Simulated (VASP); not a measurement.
The system is Be.

```xyz
1
Lattice="14.0000 0.0000 0.0000 0.0000 14.4000 0.0000 0.0000 0.0000 14.8000" Properties=species:S:1:pos:R:3 pbc="T T T"
Be    7.0000    7.2000    7.4000
```

Base run:

```yaml
Program: VASP 6.6.1
Functional: PBE
Potentials_or_basis: VASP PAW PBE potentials, release 64 (Be)
Cutoff: 520 eV
k_mesh: 1 × 1 × 1
Occupations: fermi-dirac, width 0.01 eV
Spin: collinear spin, zero start
Starting_moments: "[0.01] μB"
```

Its results: band gap on the k mesh 3.59 eV; pressure 0.0 GPa; net moment 0.00 μB per cell.

Task: The run is repeated on the same cell with these changes: functional from PBE to PBE0. What comes out?

Result: Band gap on the k mesh 5.29 eV; pressure 0.0 GPa; net moment 0.00 μB per cell.

Caveats: the PAW data sets were made with another functional, which shifts forces and pressure a little (at least some runs).

A k mesh can miss the band edges.

Wall times: PBE0 single point, 3.1 min on one MPI rank of AMD EPYC 9R45 (Zen 5); PBE single point, 6.3 min on one MPI rank of Intel Xeon (Emerald Rapids). Launch command: `mpirun -np 1 vasp_gam > vasp.out`. This isn't a like-for-like benchmark. The hosts were shared with other jobs.
